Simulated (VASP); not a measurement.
# PtSe2 in VASP: single point with PBE+D3(BJ)

Aim: the single point of PtSe2 with PBE+D3(BJ).

Everything below comes from runs of VASP 6.6.1. Logs are shortened: lines on timing, memory, paths and dates and some standing lists are left out, and cuts for length are marked.

**1. The cell of the first run**

The cell holds a slab with vacuum, 6 atoms: a = 3.566 Å, b = 3.566 Å, c = 23.529 Å, α = 90.00°, β = 90.00°, γ = 120.00°.

**2. Single point, PBE+D3(BJ), collinear spin**

INCAR reads:

```
SYSTEM = PtSe2
PREC = Accurate ; ENCUT = 400
EDIFF = 1E-6 ; ISMEAR = 0
SIGMA = 0.1 ; LREAL = .False.
LASPH = .True. ; NELM = 200
ALGO = Normal ; ISIF = 2
LWAVE = .False. ; LCHARG = .False.
ISPIN = 2 ; MAGMOM = 0.5 1 0.5 -2 1 2
LORBIT = 11 ; LMAXMIX = 4
LDIPOL = .True. ; IDIPOL = 3
DIPOL = 0.5 0.5 0.371 ; GGA = PE
IVDW = 12 ; NBANDS = 35
GGA_COMPAT = .False. ; NELMDL = -8
```

KPOINTS reads:

```
Automatic mesh
0
Gamma
  9 9 1
  0 0 0
```

POSCAR reads:

```
PtSe2
1.0
    3.5659183671      0.0000000000      0.0000000000
   -1.7829591835      3.0881758937      0.0000000000
    0.0000000000      0.0000000000     23.5292621005
Pt Se
2 4
Direct
    0.0000000000      0.0000000000      0.2565176861
    0.0000000000      0.5000000000      0.4863208207
    0.3333333333      0.6666666667      0.3196824085
    0.3333333333      0.6666666667      0.1912512165
    0.3333333333      1.1666666667      0.5515702004
    0.3333333333      1.1666666667      0.4231559612
```

Potentials or basis: VASP PAW PBE potentials, release 64 (Pt, Se).

Started as:

```console
$ cat potpaw_PBE.64/Pt/POTCAR potpaw_PBE.64/Se/POTCAR > POTCAR
$ mpirun -np 1 vasp_std > vasp.out
```

OUTCAR:

```text
SYSTEM = PtSe2
   PREC = Accurate
   ENCUT = 400
   EDIFF = 1E-6
   ISMEAR = 0
   LREAL = .False.
   LASPH = .True.
   NELM = 200
   ISIF = 2
   ISPIN = 2
   LORBIT = 11
   GGA = PE
   IVDW = 12
   NELMDL = -8
 IVDW          = 12

 ion  position               nearest neighbor table
   1  0.000  0.000  0.257-   3 2.54   3 2.54   3 2.54   4 2.57   4 2.57   4 2.57
   2  0.000  0.500  0.486-   6 2.54   6 2.54   6 2.54   5 2.57   5 2.57   5 2.57
   3  0.333  0.667  0.320-   1 2.54   1 2.54   1 2.54
   4  0.333  0.667  0.191-   1 2.57   1 2.57   1 2.57
   5  0.333  0.167  0.552-   2 2.57   2 2.57   2 2.57
   6  0.333  0.167  0.423-   2 2.54   2 2.54   2 2.54

  LATTYP: Found a hexagonal cell.
 ALAT       =     3.5659183671
 C/A-ratio  =     6.5983737366

  Lattice vectors:

 A1 = (   3.5659183671,   0.0000000000,   0.0000000000)
 A2 = (  -1.7829591835,   3.0881758937,   0.0000000000)
 A3 = (   0.0000000000,   0.0000000000,  23.5292621005)

Analysis of symmetry for initial positions (statically):
=====================================================================
 Subroutine PRICEL returns:
 Original cell was already a primitive cell.

 Routine SETGRP: Setting up the symmetry group for a
 hexagonal supercell.

 Subroutine GETGRP returns: Found  2 space group operations
 (whereof  2 operations were pure point group operations)
 out of a pool of 24 trial point group operations.

The static configuration has the point symmetry C_1h.

Analysis of symmetry for dynamics (positions and initial velocities):
=====================================================================
 Subroutine PRICEL returns:
 Original cell was already a primitive cell.

 Routine SETGRP: Setting up the symmetry group for a
 hexagonal supercell.

 Subroutine GETGRP returns: Found  2 space group operations
 (whereof  2 operations were pure point group operations)
 out of a pool of 24 trial point group operations.

The dynamic configuration has the point symmetry C_1h.

Analysis of structural, dynamic, and magnetic symmetry:
=====================================================================
 Subroutine PRICEL returns:
 Original cell was already a primitive cell.

 Routine SETGRP: Setting up the symmetry group for a
 hexagonal supercell.

 Subroutine GETGRP returns: Found  2 space group operations
 (whereof  2 operations were pure point group operations)
 out of a pool of 24 trial point group operations.

The overall configuration has the point symmetry C_1h.

 Subroutine INISYM returns: Found  2 space group operations
 (whereof  2 operations are pure point group operations),
[... 151 lines left out ...]
  ext. energy  EPLUGINS =         0.00000000
  ---------------------------------------------------
  free energy    TOTEN  =       -25.96632300 eV

  energy without entropy =      -25.95507416  energy(sigma->0) =      -25.96069858

 E-fermi :   0.4558     XC(G=0):  -5.5872

 val. band max:        0.4555757759   @ k =  -0.1111   0.2222   0.0000
 cond. band min:       0.4958715223   @ k =   0.3333   0.0000   0.0000
 fundamental gap:      0.0402957465
 Fermi energy:         0.4557819575

 spin component 1

 k-point     1 :       0.0000    0.0000    0.0000
  band No.  band energies     occupation
      1     -15.1110      1.00000
      2     -14.5376      1.00000
      3     -13.5161      1.00000
      4     -12.9197      1.00000
      5      -6.7332      1.00000
      6      -5.5454      1.00000
[... 877 lines left out ...]
     33       8.5356      0.00000
     34       8.6802      0.00000

 [... further k-points ...]

 spin component 2

 k-point     1 :       0.0000    0.0000    0.0000
  band No.  band energies     occupation
      1     -15.1110      1.00000
      2     -14.5376      1.00000
      3     -13.5162      1.00000
      4     -12.9198      1.00000
      5      -6.7332      1.00000
      6      -5.5454      1.00000
[... 877 lines left out ...]
     33       8.5349      0.00000
     34       8.6799      0.00000

 [... further k-points ...]

 [bands above 34 left out]

------------------------ aborting loop because EDIFF is reached ----------------------------------------

 vacuum level on the upper side and lower side of the slab       (xc-potential included)         0.001        -0.002

 Edisp (eV)   -2.36372

 E8    (eV) :    -1.0460

  FORCE on cell =-STRESS in cart. coord.  units (eV):
  Direction    XX          YY          ZZ          XY          YZ          ZX
  --------------------------------------------------------------------------------------
  -------------------------------------------------------------------------------------
  Total       0.91933     1.01424    -0.06086    -0.08220     0.00005     0.00008
  in kB       5.68461     6.27150    -0.37634    -0.50826     0.00029     0.00050
  external pressure =        3.86 kB  Pullay stress =        0.00 kB

 VOLUME and BASIS-vectors are now :
 -----------------------------------------------------------------------------
  energy-cutoff  :      400.00
  volume of cell :      259.11
      direct lattice vectors                 reciprocal lattice vectors
     3.565918367  0.000000000  0.000000000     0.280432668  0.161907876  0.000000000
    -1.782959184  3.088175894  0.000000000     0.000000000  0.323815752  0.000000000
     0.000000000  0.000000000 23.529262100     0.000000000  0.000000000  0.042500270

 POSITION                                       TOTAL-FORCE (eV/Angst)
 -----------------------------------------------------------------------------------
      0.00000      0.00000      6.03567        -0.088642     -0.051177     -0.003345
     -0.89148      1.54409     11.44277        -0.088642     -0.051177      0.001943
     -0.00000      2.05878      7.52189         0.071376      0.041209      0.007306
     -0.00000      2.05878      4.50000         0.017249      0.009959     -0.000354
      0.89148      0.51470     12.97804         0.017266      0.009969      0.003413
      0.89148      0.51470      9.95655         0.071392      0.041218     -0.008964
 -----------------------------------------------------------------------------------
    total drift:                               -0.000185     -0.000108     -0.000053

  FREE ENERGIE OF THE ION-ELECTRON SYSTEM (eV)
  ---------------------------------------------------
  free  energy   TOTEN  =       -28.3300416007 eV

  energy  without entropy=      -28.3187927594  energy(sigma->0) =      -28.32441718

 vacuum level on the upper side and lower side of the slab         5.203         5.283

 total charge

# of ion       s       p       d       tot
------------------------------------------
    1        0.634   0.604   8.086   9.323
    2        0.634   0.604   8.086   9.324
    3        1.509   2.157   0.074   3.741
    4        1.497   2.166   0.056   3.719
    5        1.497   2.166   0.056   3.720
    6        1.509   2.157   0.074   3.741
--------------------------------------------------
tot          7.280   9.854  16.433  33.567

 magnetization (x)

# of ion       s       p       d       tot
------------------------------------------
    1        0.000   0.000  -0.000  -0.000
    2        0.000   0.000   0.000   0.000
    3        0.000  -0.000  -0.000  -0.000
    4        0.000  -0.000  -0.000  -0.000
    5        0.000   0.000   0.000   0.000
    6        0.000   0.000  -0.000   0.000
--------------------------------------------------
tot          0.000  -0.000  -0.000   0.000
```

OSZICAR:

```text
N       E                     dE             d eps       ncg     rms          rms(c)
DAV:   1     0.257761626090E+03    0.25776E+03   -0.14755E+04  3508   0.819E+02
DAV:   2    -0.387858273419E+01   -0.26164E+03   -0.24612E+03  4577   0.185E+02
DAV:   3    -0.250745449013E+02   -0.21196E+02   -0.20716E+02  4143   0.548E+01
DAV:   4    -0.255253604382E+02   -0.45082E+00   -0.44960E+00  4448   0.864E+00
[... 29 lines left out ...]
DAV:  34    -0.259663134039E+02   -0.15419E-04   -0.20007E-06  3169   0.527E-03    0.160E-03
DAV:  35    -0.259663189828E+02   -0.55789E-05   -0.50174E-07  3087   0.230E-03    0.989E-04
DAV:  36    -0.259663206404E+02   -0.16577E-05   -0.24651E-07  2900   0.187E-03    0.992E-04
DAV:  37    -0.259663223537E+02   -0.17132E-05   -0.11171E-07  2761   0.135E-03    0.129E-03
DAV:  38    -0.259663229999E+02   -0.64626E-06   -0.33634E-08  2827   0.677E-04
   1 F= -.28330042E+02 E0= -.28324417E+02  d E =-.112488E-01  mag=    -0.0001
```

It took 14 min on 1 thread of AMD EPYC 7R43 (Zen 3), shared host; peak memory 0.48 GiB.

What came out:

* Free energy: -28.3300 eV
* Largest force: 0.102 eV/Å
* Band gap on the k mesh: zero (filled and empty bands overlap)
* Net moment: 0.00 μB per cell
* Valence electrons inside the program's atomic spheres: Pt 9.32; Se 3.74, 3.72 (each value once)
* Dispersion energy per atom: -0.394 eV

Forces in eV/Å, atoms in the order of the input:
```
Pt  -0.089 -0.051 -0.003
Pt  -0.089 -0.051  0.002
Se   0.071  0.041  0.007
Se   0.017  0.010  0.000
Se   0.017  0.010  0.003
Se   0.071  0.041 -0.009
```

Levels at points of the mesh, in eV from the Fermi level:
Spin up:
| k point | band 19 | band 20 | band 21 | band 22 | band 23 | band 24 | band 25 | band 26 |
| --- | --- | --- | --- | --- | --- | --- | --- | --- |
| (0.00, 0.00, 0.00) | -0.12 | 0.38 | 0.68 | 0.73 | 0.76 | 0.78 | 0.92 | 1.28 |
Spin down:
| k point | band 19 | band 20 | band 21 | band 22 | band 23 | band 24 | band 25 | band 26 |
| --- | --- | --- | --- | --- | --- | --- | --- | --- |
| (0.00, 0.00, 0.00) | -0.12 | 0.38 | 0.68 | 0.73 | 0.76 | 0.78 | 0.92 | 1.28 |

Caveat: spin-orbit coupling is left out, which moves the levels of the heavy elements.
